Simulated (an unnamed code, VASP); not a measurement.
## F: VASP beside the unnamed code

Contents of POSCAR:

```
F
1.0
    2.7500000000     -1.6400000000      0.0000000000
    2.7500000000      1.6400000000      0.0000000000
   -1.5347200000      0.0000000000      7.1163900000
F
4
Direct
    0.9680000000      0.6020000000      0.0997000000
    0.3980000000      0.0320000000      0.4003000000
    0.0320000000      0.3980000000      0.9003000000
    0.6020000000      0.9680000000      0.5997000000
```

INCAR.step1

```
SYSTEM = F
  ALGO = Normal
  EDIFF = 1E-4
  ENCUT = 520
  GGA = PE
  ISMEAR = 0
  LASPH = .TRUE.
  LCHARG = .FALSE.
  LREAL = .FALSE.
  LWAVE = .TRUE.
  NBANDS = 22
  NELM = 80
  PREC = Accurate
  SIGMA = 0.02
```

File INCAR.step2:

```
SYSTEM = F
  ALGO = Normal
  EDIFF = 1E-6
  ENCUT = 520
  ISIF = 2
  ISMEAR = 0
  ISTART = 1
  LASPH = .TRUE.
  LCHARG = .FALSE.
  LMIXTAU = .TRUE.
  LREAL = .FALSE.
  LWAVE = .FALSE.
  METAGGA = R2SCAN
  NBANDS = 22
  NELM = 80
  PREC = Accurate
  SIGMA = 0.02
```

File KPOINTS:

```
k-points
0
G
  8 8 4
  0 0 0
```

Input for the unnamed code:

```yaml
crystal:
  lattice:
    - [2.75, -1.64, 0.0]
    - [2.75, 1.64, 0.0]
    - [-1.53472, 0.0, 7.11639]
  atoms:
    - { symbol: F, position: [0.968, 0.602, 0.0997] }
    - { symbol: F, position: [0.398, 0.032, 0.4003] }
    - { symbol: F, position: [0.032, 0.398, 0.9003] }
    - { symbol: F, position: [0.602, 0.968, 0.5997] }
basis:
  ecutwfc: 500
kpoints:
  mp_grid: { grid: [8, 8, 4] }
hamiltonian:
  xc: r2scan
scf:
  occupations: { method: gaussian, width: 0.02 }
output:
  forces: true
  stress: true
  eigenvalues: true
  populations: true
```

Alike in both runs: task single point; functional r2SCAN; k mesh 8 × 8 × 4; occupations gaussian, width 0.02 eV; no spin polarisation.

|  | VASP | unnamed code |
| --- | --- | --- |
| version | VASP 6.6.1 | unnamed code |
| potentials or method | VASP PAW PBE potentials, release 64 (F) | scalar-relativistic, plane waves, PAW |
| plane-wave cutoff (eV) | 520 | 500 |
| valence electrons in the cell | 28 | 28 |

VASP gave:

| Item | Value |
| --- | --- |
| gap on the k mesh at the Fermi level (eV) | 2.73 |
| least direct gap on the mesh (eV) | 2.73 |
| pressure (GPa) | -6.5 |
| traceless stress, the component that is largest in VASP (GPa) | -9.42 |
| rms of the force components (eV/Å) | 1.254 |

**Question.** Estimate the unnamed code's values.

**Answer.** gap on the k mesh at the Fermi level (eV): 2.80; least direct gap on the mesh (eV): 2.80; pressure (GPa): -6.7; traceless stress, the component that is largest in VASP (GPa): -10.86; rms of the force components (eV/Å): 1.449.

VASP's potentials were made for PBE, not for r2SCAN. Atom by atom the forces differ by 0.195 eV/Å (rms over components). With one functional, cell and mesh, what is left measures potentials, basis and numerics.
